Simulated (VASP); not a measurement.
# CoO (Fm-3m) in VASP: a series of runs

CoO is run at these levels: LDA, PBE+D4, revPBE+D3(BJ); tasks: relaxation of cell and atoms, single point.

All numbers are computed with VASP 6.6.1; they aren't measurements. Logs are shortened: lines on timing, memory, paths and dates and some standing lists are left out, and cuts for length are marked.

**1. The cell of the first run**

The structure is cubic, space group Fm-3m (No. 225). The conventional cell has a = 4.263 Å, b = 4.263 Å, c = 4.263 Å, α = 90.00°, β = 90.00°, γ = 90.00°. Within 2.8 Å of Co (site symmetry m-3m) lie 6 O at 2.13 Å. Within 2.8 Å of O (site symmetry m-3m) lie 6 Co at 2.13 Å.

**2. Relaxation of cell and atoms, LDA, collinear spin, ferromagnetic start**

Contents of INCAR:

```
SYSTEM = CoO
PREC = Accurate
ENCUT = 600
EDIFF = 1E-7
ISMEAR = 1
SIGMA = 0.1
LREAL = .FALSE.
LASPH = .TRUE.
NELM = 200
ALGO = Normal
ISIF = 3
LWAVE = .FALSE.
LCHARG = .FALSE.
ISPIN = 2
MAGMOM = 3.2 0
LORBIT = 11
LMAXMIX = 4
IBRION = 2
NSW = 100
EDIFFG = -0.01
GGA_COMPAT = .FALSE.
NELMIN = 4
```

Contents of KPOINTS:

```
regular mesh
0
G
  9 9 9
  0 0 0
```

Contents of POSCAR:

```
CoO
1.0
    0.0000000000      2.1315000000      2.1315000000
    2.1315000000      0.0000000000      2.1315000000
    2.1315000000      2.1315000000      0.0000000000
Co O
1 1
Direct
    0.0000000000      0.0000000000      0.0000000000
    0.5000000000      0.5000000000      0.5000000000
```

Potentials or basis: VASP PAW LDA potentials, release 64 (Co, O).

Started as:

```bash
> cat potpaw_LDA.64/Co/POTCAR potpaw_LDA.64/O/POTCAR > POTCAR
> mpirun -np 1 vasp_std > vasp.out
```

OUTCAR:

```text
SYSTEM = CoO
   PREC = Accurate
   ENCUT = 600
   EDIFF = 1E-7
   ISMEAR = 1
   LREAL = .FALSE.
   LASPH = .TRUE.
   NELM = 200
   ISIF = 3
   ISPIN = 2
   LORBIT = 11
   IBRION = 2
   NSW = 100
   EDIFFG = -0.01
   NELMIN = 4

 ion  position               nearest neighbor table
   1  0.000  0.000  0.000-   2 2.13   2 2.13   2 2.13   2 2.13   2 2.13   2 2.13
   2  0.500  0.500  0.500-   1 2.13   1 2.13   1 2.13   1 2.13   1 2.13   1 2.13

  LATTYP: Found a face centered cubic cell.
 ALAT       =     4.2630000000

  Lattice vectors:

 A1 = (   0.0000000000,   2.1315000000,   2.1315000000)
 A2 = (   2.1315000000,   0.0000000000,   2.1315000000)
 A3 = (   2.1315000000,   2.1315000000,   0.0000000000)

Analysis of symmetry for initial positions (statically):
=====================================================================
 Subroutine PRICEL returns:
 Original cell was already a primitive cell.

 Routine SETGRP: Setting up the symmetry group for a
 face centered cubic supercell.

 Subroutine GETGRP returns: Found 48 space group operations
 (whereof 48 operations were pure point group operations)
 out of a pool of 48 trial point group operations.

The static configuration has the point symmetry O_h .

Analysis of symmetry for dynamics (positions and initial velocities):
=====================================================================
 Subroutine PRICEL returns:
 Original cell was already a primitive cell.

 Routine SETGRP: Setting up the symmetry group for a
 face centered cubic supercell.

 Subroutine GETGRP returns: Found 48 space group operations
 (whereof 48 operations were pure point group operations)
 out of a pool of 48 trial point group operations.

The dynamic configuration has the point symmetry O_h .

Analysis of structural, dynamic, and magnetic symmetry:
=====================================================================
 Subroutine PRICEL returns:
 Original cell was already a primitive cell.

 Routine SETGRP: Setting up the symmetry group for a
 face centered cubic supercell.

 Subroutine GETGRP returns: Found 48 space group operations
 (whereof 48 operations were pure point group operations)
 out of a pool of 48 trial point group operations.

The overall configuration has the point symmetry O_h .

 Subroutine INISYM returns: Found 48 space group operations
 (whereof 48 operations are pure point group operations),
 and found     1 'primitive' translations
[... 121 lines left out ...]
   LHFCALC =     F    Hartree Fock is set to
   AEXX    =    0.0000 exact exchange contribution
   IVDW    =     0    specifies the selected vdW correction
   LEPSILON=     F    determine dielectric tensor
   LRPA    =     F    only Hartree local field effects (RPA)
 conjugate gradient relaxation of ions
 spin polarized calculation
 Methfessel and Paxton  Order N= 1 SIGMA  =   0.10
  energy-cutoff  :      600.00
  volume of cell :       19.37
 maximum number of plane-waves:       656
   NGX = 13   NGY = 13   NGZ = 13

--------------------------------------- Ionic step        1  -------------------------------------------

 number of electron      15.0000007 magnetization       2.7331784

 Free energy of the ion-electron system (eV)
  ---------------------------------------------------
  ext. energy  EPLUGINS =         0.00000000
  ---------------------------------------------------
  free energy    TOTEN  =       -14.64294550 eV

  energy without entropy =      -14.64620731  energy(sigma->0) =      -14.64403277

------------------------ aborting loop because EDIFF is reached ----------------------------------------

  FORCE on cell =-STRESS in cart. coord.  units (eV):
  Direction    XX          YY          ZZ          XY          YZ          ZX
  --------------------------------------------------------------------------------------
  -------------------------------------------------------------------------------------
  Total       -2.5850050     -2.5850050     -2.5850050      0.0000000     -0.0000000     -0.0000000
  in kB     -213.8385353   -213.8385353   -213.8385353      0.0000000     -0.0000000     -0.0000000
  external PRESSURE =    -213.8385353 kB  Pullay stress =       0.0000000 kB
[... 23 lines left out ...]
--------------------------------------- Ionic step        2  -------------------------------------------

 number of electron      14.9999997 magnetization       1.5445933

 E-fermi :  10.5027     XC(G=0): -14.0106

 val. band max:       10.4984237174   @ k =  -0.3333   0.3333   0.0000
 cond. band min:      10.5210779206   @ k =   0.4444   0.3333   0.1111
 fundamental gap:      0.0226542032
 Fermi energy:        10.5027160246

 spin component 1

 k-point     1 :       0.0000    0.0000    0.0000
  band No.  band energies     occupation
      1     -11.4822      1.00000
      2       6.3112      1.00000
      3       6.3112      1.00000
      4       6.3112      1.00000
      5       7.7652      1.00000
      6       7.7652      1.00000
      7       7.7652      1.00000
      8       7.9774      1.00000
      9       7.9774      1.00000
     10      12.7957      0.00000
     11      27.7972      0.00000
     12      30.2990      0.00000
[... 792 lines left out ...]
--------------------------------------- Ionic step        3  -------------------------------------------

 number of electron      15.0000000 magnetization       1.9137936

 Free energy of the ion-electron system (eV)
  ---------------------------------------------------
  ext. energy  EPLUGINS =         0.00000000
  ---------------------------------------------------
  free energy    TOTEN  =       -14.84520369 eV

  energy without entropy =      -14.84482177  energy(sigma->0) =      -14.84507638

 E-fermi :   9.8027     XC(G=0): -13.7360

 val. band max:        9.7986521278   @ k =   0.4444   0.1111   0.0000
 cond. band min:       9.8122964122   @ k =   0.3333   0.2222   0.1111
 fundamental gap:      0.0136442844
 Fermi energy:         9.8026955575

 spin component 1

 k-point     1 :       0.0000    0.0000    0.0000
  band No.  band energies     occupation
      1     -11.7278      1.00000
      2       5.8039      1.00000
      3       5.8039      1.00000
      4       5.8039      1.00000
      5       6.9712      1.00000
      6       6.9712      1.00000
      7       6.9712      1.00000
      8       7.1298      1.00000
      9       7.1298      1.00000
     10      11.6998     -0.00000
     11      26.9082      0.00000
     12      29.0884      0.00000
[... 786 lines left out ...]
  FREE ENERGIE OF THE ION-ELECTRON SYSTEM (eV)
  ---------------------------------------------------
  free  energy   TOTEN  =       -14.8452036941 eV

  energy  without entropy=      -14.8448217659  energy(sigma->0) =      -14.84507638

 reached required accuracy - stopping structural energy minimisation

 total charge

# of ion       s       p       d       tot
------------------------------------------
    1        0.338   0.458   7.363   8.159
    2        1.547   3.434   0.000   4.980
--------------------------------------------------
tot          1.884   3.891   7.363  13.139

 magnetization (x)

# of ion       s       p       d       tot
------------------------------------------
    1        0.019   0.016   1.699   1.734
    2        0.029   0.118   0.000   0.147
--------------------------------------------------
tot          0.047   0.134   1.699   1.881
```

OSZICAR:

```text
N       E                     dE             d eps       ncg     rms          rms(c)
DAV:   1     0.890028052124E+02    0.89003E+02   -0.78592E+03  1828   0.150E+03
[... 39 lines left out ...]
DAV:   4    -0.148472552209E+02    0.98604E-02   -0.22307E-02  2420   0.330E+00    0.329E-01
DAV:   5    -0.148453189887E+02    0.19362E-02   -0.28351E-03  2328   0.611E-01    0.188E-01
DAV:   6    -0.148452099456E+02    0.10904E-03   -0.95291E-05  1880   0.129E-01    0.783E-02
DAV:   7    -0.148452073395E+02    0.26061E-05   -0.42463E-05  2088   0.117E-01    0.264E-02
DAV:   8    -0.148452033588E+02    0.39807E-05   -0.17675E-05  2575   0.489E-02    0.119E-02
DAV:   9    -0.148452036673E+02   -0.30846E-06   -0.76493E-07  2117   0.142E-02    0.503E-03
DAV:  10    -0.148452036941E+02   -0.26792E-07   -0.94822E-08   925   0.461E-03
   3 F= -.14845204E+02 E0= -.14845076E+02  d E =-.202258E+00  mag=     1.9139
```

CONTCAR:

```text
CoO
   1.00000000000000
    -0.0000000000000000    2.0291808536708271    2.0291808536708271
     2.0291808536708271   -0.0000000000000000    2.0291808536708271
     2.0291808536708271    2.0291808536708271    0.0000000000000000
  Co              O
     1     1
Direct
     0.0000000000000000    0.0000000000000000    0.0000000000000000
     0.5000000000000000    0.5000000000000000    0.5000000000000000

  0.00000000E+00  0.00000000E+00  0.00000000E+00
  0.00000000E+00  0.00000000E+00  0.00000000E+00
```

Wall time 41 s (1 thread of Intel Xeon 8481C, shared host); peak memory 0.16 GiB.

What came out:

```yaml
Free_energy: -14.8452 eV
Relaxed_volume: 8.36 Å³/atom
Relaxed_cell: a = 2.870 Å, b = 2.870 Å, c = 2.870 Å, α = 60.00°, β = 60.00°, γ = 60.00°
Space_group_after_relaxing_to_0.1_Å: Fm-3m (No. 225)
Energy_gained_by_relaxing: 101.1 meV/atom
Ionic_steps: 3
Pressure_after_relaxing: 0.0 GPa
Net_moment: 1.91 μB per cell
Site_moments: Co +1.73; O +0.15 μB
Valence_electrons_inside_the_program's_atomic_spheres: Co 8.16; O 4.98
```

Step by step:
```tsv
step	energy change (eV)	largest force (eV/Å)	pressure (GPa)	volume (Å³)
1	0.0000	0.0000	-21.38	19.37
2	-0.1765	0.0000	9.44	15.97
3	-0.2023	0.0000	-0.05	16.71
```

Final structure:
```xyz
2
Lattice="0.0000 2.0292 2.0292 2.0292 0.0000 2.0292 2.0292 2.0292 0.0000" Properties=species:S:1:pos:R:3 pbc="T T T"
Co    0.0000    0.0000    0.0000
O     2.0292    2.0292    2.0292
```

Caveat: a cell with one magnetic atom can't hold antiferromagnetic order, which such compounds often take; semilocal functionals often make such compounds metallic where correlation or magnetic order opens a gap, which also shifts bond lengths. With open d or f shells a metallic result of LDA can be an artefact of self-interaction; +U or a hybrid may open a gap.

**3. Single point, PBE+D4, collinear spin, ferromagnetic start**

This run uses another cell than the first one, of 9.35 Å³/atom.

Contents of INCAR:

```
SYSTEM = CoO
PREC = Accurate
ENCUT = 600
EDIFF = 1E-6
ISMEAR = 1
SIGMA = 0.1
LREAL = .False.
LASPH = .True.
NELM = 200
ALGO = Normal
ISIF = 2
LWAVE = .False.
LCHARG = .True.
ISPIN = 2
MAGMOM = 3.2 0
LORBIT = 11
LMAXMIX = 4
GGA = PE
IVDW = 13
LELF = .True.
LVHAR = .True.
NBANDS = 18
GGA_COMPAT = .False.
```

Contents of KPOINTS:

```
Automatic mesh
0
Gamma
  9 9 9
  0 0 0
```

Contents of POSCAR:

```
CoO
1.0
    0.0000000000      2.1064532793      2.1064532793
    2.1064532793      0.0000000000      2.1064532793
    2.1064532793      2.1064532793      0.0000000000
Co O
1 1
Direct
    0.0000000000      0.0000000000      0.0000000000
    0.5000000000      0.5000000000      0.5000000000
```

Potentials or basis: VASP PAW PBE potentials, release 64 (Co, O).

Started as:

```bash
> cat potpaw_PBE.64/Co/POTCAR potpaw_PBE.64/O/POTCAR > POTCAR
> mpirun -np 1 vasp_std > vasp.out
```

OUTCAR:

```text
SYSTEM = CoO
   PREC = Accurate
   ENCUT = 600
   EDIFF = 1E-6
   ISMEAR = 1
   LREAL = .False.
   LASPH = .True.
   NELM = 200
   ISIF = 2
   ISPIN = 2
   LORBIT = 11
   GGA = PE
   IVDW = 13

 ion  position               nearest neighbor table
   1  0.000  0.000  0.000-   2 2.11   2 2.11   2 2.11   2 2.11   2 2.11   2 2.11
   2  0.500  0.500  0.500-   1 2.11   1 2.11   1 2.11   1 2.11   1 2.11   1 2.11

  LATTYP: Found a face centered cubic cell.
 ALAT       =     4.2129065586

  Lattice vectors:

 A1 = (   0.0000000000,   2.1064532793,   2.1064532793)
 A2 = (   2.1064532793,   0.0000000000,   2.1064532793)
 A3 = (   2.1064532793,   2.1064532793,   0.0000000000)

Analysis of symmetry for initial positions (statically):
=====================================================================
 Subroutine PRICEL returns:
 Original cell was already a primitive cell.

 Routine SETGRP: Setting up the symmetry group for a
 face centered cubic supercell.

 Subroutine GETGRP returns: Found 48 space group operations
 (whereof 48 operations were pure point group operations)
 out of a pool of 48 trial point group operations.

The static configuration has the point symmetry O_h .

Analysis of symmetry for dynamics (positions and initial velocities):
=====================================================================
 Subroutine PRICEL returns:
 Original cell was already a primitive cell.

 Routine SETGRP: Setting up the symmetry group for a
 face centered cubic supercell.

 Subroutine GETGRP returns: Found 48 space group operations
 (whereof 48 operations were pure point group operations)
 out of a pool of 48 trial point group operations.

The dynamic configuration has the point symmetry O_h .

Analysis of structural, dynamic, and magnetic symmetry:
=====================================================================
 Subroutine PRICEL returns:
 Original cell was already a primitive cell.

 Routine SETGRP: Setting up the symmetry group for a
 face centered cubic supercell.

 Subroutine GETGRP returns: Found 48 space group operations
 (whereof 48 operations were pure point group operations)
 out of a pool of 48 trial point group operations.
[... 146 lines left out ...]

  energy without entropy =      -13.04719037  energy(sigma->0) =      -13.04620941

 E-fermi :   8.3922     XC(G=0): -12.6006

 val. band max:        8.3906570152   @ k =   0.0000   0.0000   0.0000
 cond. band min:       8.4035231382   @ k =   0.3333   0.2222   0.0000
 fundamental gap:      0.0128661231
 Fermi energy:         8.3921757587

 spin component 1

 k-point     1 :       0.0000    0.0000    0.0000
  band No.  band energies     occupation
      1     -12.1322      1.00000
      2       5.1032      1.00000
      3       5.1032      1.00000
      4       5.1032      1.00000
      5       5.1697      1.00000
      6       5.1697      1.00000
[... 493 lines left out ...]
     17      40.2178      0.00000
     18      40.2178      0.00000

 [... further k-points ...]

 spin component 2

 k-point     1 :       0.0000    0.0000    0.0000
  band No.  band energies     occupation
      1     -11.6895      1.00000
      2       5.5972      1.00000
      3       5.5972      1.00000
      4       5.5972      1.00000
      5       7.2060      1.00000
      6       7.2061      1.00000
[... 493 lines left out ...]
     17      40.3377      0.00000
     18      40.3377      0.00000

 [... further k-points ...]

------------------------ aborting loop because EDIFF is reached ----------------------------------------

  DFT-D4 for vdW energy calculation

  Edisp (eV):   -0.56381

  FORCE on cell =-STRESS in cart. coord.  units (eV):
  Direction    XX          YY          ZZ          XY          YZ          ZX
  --------------------------------------------------------------------------------------
  -------------------------------------------------------------------------------------
  Total      -0.09742    -0.09742    -0.09742    -0.00000     0.00000    -0.00000
  in kB      -8.34969    -8.34969    -8.34969    -0.00000     0.00000    -0.00000
  external pressure =       -8.35 kB  Pullay stress =        0.00 kB

 VOLUME and BASIS-vectors are now :
 -----------------------------------------------------------------------------
  energy-cutoff  :      600.00
  volume of cell :       18.69
      direct lattice vectors                 reciprocal lattice vectors
     0.000000000  2.106453279  2.106453279    -0.237365815  0.237365815  0.237365815
     2.106453279  0.000000000  2.106453279     0.237365815 -0.237365815  0.237365815
     2.106453279  2.106453279  0.000000000     0.237365815  0.237365815 -0.237365815

 POSITION                                       TOTAL-FORCE (eV/Angst)
 -----------------------------------------------------------------------------------
      0.00000      0.00000      0.00000        -0.000000      0.000000      0.000000
      2.10645      2.10645      2.10645         0.000000     -0.000000      0.000000
 -----------------------------------------------------------------------------------
    total drift:                                0.000000     -0.000000     -0.000000

  FREE ENERGIE OF THE ION-ELECTRON SYSTEM (eV)
  ---------------------------------------------------
  free  energy   TOTEN  =       -13.6095320567 eV

  energy  without entropy=      -13.6110034957  energy(sigma->0) =      -13.61002254

 total charge

# of ion       s       p       d       tot
------------------------------------------
    1        0.302   0.377   7.179   7.857
    2        1.554   3.436   0.000   4.989
--------------------------------------------------
tot          1.856   3.813   7.179  12.847

 magnetization (x)

# of ion       s       p       d       tot
------------------------------------------
    1        0.021   0.019   2.413   2.453
    2        0.029   0.230   0.000   0.259
--------------------------------------------------
tot          0.050   0.249   2.413   2.712
```

stdout:

```text
POSCAR found type information on POSCAR CoO
 POSCAR found :  2 types and       2 ions
 scaLAPACK will be used
 LDA part: xc-table for (Slater+PW92), standard interpolation
 POSCAR, INCAR and KPOINTS ok, starting setup
 FFT: planning ... GRIDC
 FFT: planning ... GRID_SOFT
 FFT: planning ... GRID
 WAVECAR not read
 entering main loop
```

Run time: 25 s. Hardware: 1 thread of Intel Xeon (Emerald Rapids), shared host; peak memory 0.16 GiB.

Results:

```yaml
Free_energy: -13.6095 eV
Pressure: -0.8 GPa
Net_moment: 2.76 μB per cell
Site_moments: Co +2.45; O +0.26 μB
Valence_electrons_inside_the_program's_atomic_spheres: Co 7.86; O 4.99
Dispersion_energy_per_atom: -0.282 eV
```

Levels at points of the mesh, in eV from the Fermi level:
Spin up:
```tsv
k point	band 6	band 7	band 8	band 9	band 10	band 11	band 12	band 13
(0.00, 0.00, 0.00)	-3.22	-3.05	-3.05	-3.05	1.17	16.95	18.40	18.40
```
Spin down:
```csv
k point,band 4,band 5,band 6,band 7,band 8,band 9
"(0.00, 0.00, 0.00)",-2.79,-1.19,-1.19,-1.19,0.00,0.00
```

Caveat: a cell with one magnetic atom can't hold antiferromagnetic order, which such compounds often take; semilocal functionals often make such compounds metallic where correlation or magnetic order opens a gap, which also shifts bond lengths.

[end of part 1 of 2]
